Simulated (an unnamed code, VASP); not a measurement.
One calculation of TiCo, two programs

```
CELL_PARAMETERS angstrom
2.98611 0.00000 0.00000
0.00000 2.98611 0.00000
0.00000 0.00000 2.98611
ATOMIC_POSITIONS crystal
Co 0.50000 0.50000 0.50000
Ti 0.00000 0.00000 0.00000
```

Alike in both runs: task relaxation of cell and atoms; functional PBEsol; dispersion D4; k mesh 9 × 9 × 9; occupations fermi-dirac, width 0.05 eV; collinear spin.

|  | VASP | unnamed code |
| --- | --- | --- |
| version | VASP 6.6.1 | unnamed code |
| potentials or method | VASP PAW PBE potentials, release 64 (Co, Ti_sv) | unnamed-code PAW |
| plane-wave cutoff (eV) | 600 | 420 |
| valence electrons in the cell | 21 | 29 |

|  | VASP | unnamed code | unnamed code less VASP |
| --- | --- | --- | --- |
| net moment per atom (μB) | 0.28 | 0.29 | +0.018 |
| size of the moment on the site where the two differ most (μB) | 0.59 | 0.64 | +0.047 |
| relaxed volume (Å³/atom) | 12.50 | 12.53 | +0.033 |
| relaxed length of the cell vector where the two differ most in proportion (Å) | 2.924 | 2.927 | +0.0026 |

VASP's potentials were made for PBE, not for PBEsol. Site moments also hang on the region over which each program counts them. VASP's potentials hold 21 valence electrons a cell and the unnamed code's 29, so a difference there can come from the potentials and not from the codes.

Noted on the unnamed code's run: the plane-wave basis is chosen anew once the cell has moved, so the energies of steps on either side of that aren't comparable.

Cost of the runs:

- unnamed code: 5.3 s of wall time on 2 threads of an Intel Xeon 6975P-C (Granite Rapids), started by `dft run input.yaml --threads 2 --pin off --max-ram 5632MiB --backend cpu --events-out ev --progress --plain --runs-dir out`.

Each run was timed once on a host shared with other jobs, which can slow it. The unnamed code's time covers its whole relaxation, of 4 steps. The unnamed code was a development build. These times show the scale of the cost.
